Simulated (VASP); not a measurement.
A run of VASP 6.6.1:

Contents of INCAR:

```
PREC     = Accurate       # precision mode
ENCUT    = 840            # plane-wave cutoff, eV
EDIFF    = 1E-6           # SCF threshold, eV
ISMEAR   = 0              # smearing method
SIGMA    = 0.1            # smearing width, eV
LREAL    = False          # projectors in reciprocal space
LASPH    = True           # aspherical terms in the spheres
NELM     = 200            # most SCF steps
ALGO     = Normal         # electronic algorithm
ISIF     = 2              # what is computed and relaxed
LWAVE    = False          # write WAVECAR
LCHARG   = True           # write CHGCAR
ISPIN    = 2              # spin polarisation
MAGMOM   = 0 1 0          # initial moments
LORBIT   = 11             # projections on sites
LMAXMIX  = 4              # l up to which the mixer works
GGA      = PE             # functional
LELF     = True           # ELF
LVHAR    = True         
NBANDS   = 27             # bands
GGA_COMPAT= False
```

Contents of KPOINTS:

```
Automatic mesh
0
Gamma
  6 6 4
```

The input POSCAR:

```
MgRuO
1.0
    3.7090743600      0.0000000000      0.0000000000
   -1.8545371800      3.2121526200      0.0000000000
    0.0000000000      0.0000000000      4.0222861800
Mg Ru O
1 1 1
Direct
    0.6666666700      0.3333333300      0.5000000000
    0.3333333300      0.6666666700      0.5000000000
    0.0000000000      0.0000000000      0.0000000000
```

Potentials or basis: VASP PAW PBE potentials, release 64 (Mg_sv, Ru_sv, O).

Launch:

```sh
$ cat potpaw_PBE.64/Mg_sv/POTCAR potpaw_PBE.64/Ru_sv/POTCAR potpaw_PBE.64/O/POTCAR > POTCAR
$ mpirun -np 1 vasp_std > vasp.out
```

Hardware: 1 thread of AMD EPYC 7R43 64-Core Processor (Zen 3) (shared host).

How long does it take, and how much memory?

Wall time 2.4 min on 1 thread of AMD EPYC 7R43 64-Core Processor (Zen 3), on a shared host, peak memory 0.27 GiB. Counts: scf iterations 16, k points 21.
